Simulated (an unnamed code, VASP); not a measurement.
# C: VASP beside the unnamed code

```
CELL_PARAMETERS angstrom
-0.05168 1.79965 1.79965
1.79965 -0.05168 1.79965
1.79965 1.79965 -0.05168
ATOMIC_POSITIONS crystal
C 0.99994 0.99994 0.99994
C 0.25006 0.25006 0.25006
```

Change from the starting cell: epitaxial_111 strain +4.0%.

Alike in both runs: task single point; functional HSE06; k mesh 8 × 8 × 8; no spin polarisation.

```csv
,VASP,unnamed code
version,VASP 6.6.1,unnamed code
potentials or method,"VASP PAW PBE potentials, release 64 (C)","plane waves, PAW"
plane-wave cutoff (eV),520,420
occupations,"gaussian, width 0.01 eV",fixed
valence electrons in the cell,8,8
```

VASP gave:

```
gap on the k mesh at the Fermi level (eV)                     : 5.00
pressure (GPa)                                                : -33.5
traceless stress, the component that is largest in VASP (GPa) : 14.55
rms of the force components (eV/Å)                            : 0.040
```

Q: What did the unnamed code give for the same quantities?

A: gap on the k mesh at the Fermi level (eV): 5.01; pressure (GPa): -34.1; traceless stress, the component that is largest in VASP (GPa): 14.45; rms of the force components (eV/Å): 0.031.

Atom by atom the forces differ by 0.009 eV/Å (rms over components). Both programs put the cell under strong tension, so it lies far from rest at this level. The unnamed code's warnings: stress exchange threshold loose, stress scf threshold loose.

Noted on VASP's run: the cell as given lies far from equilibrium.

Cost of the runs:

- unnamed code: 15 s of wall time on 1 NVIDIA H100 GPU, with 2 threads of an AMD EPYC 7R13 (Zen 3).

Each time is that of a single run on a shared host, so it is rough. A time includes anything else that the run computed. The unnamed code was a development build.
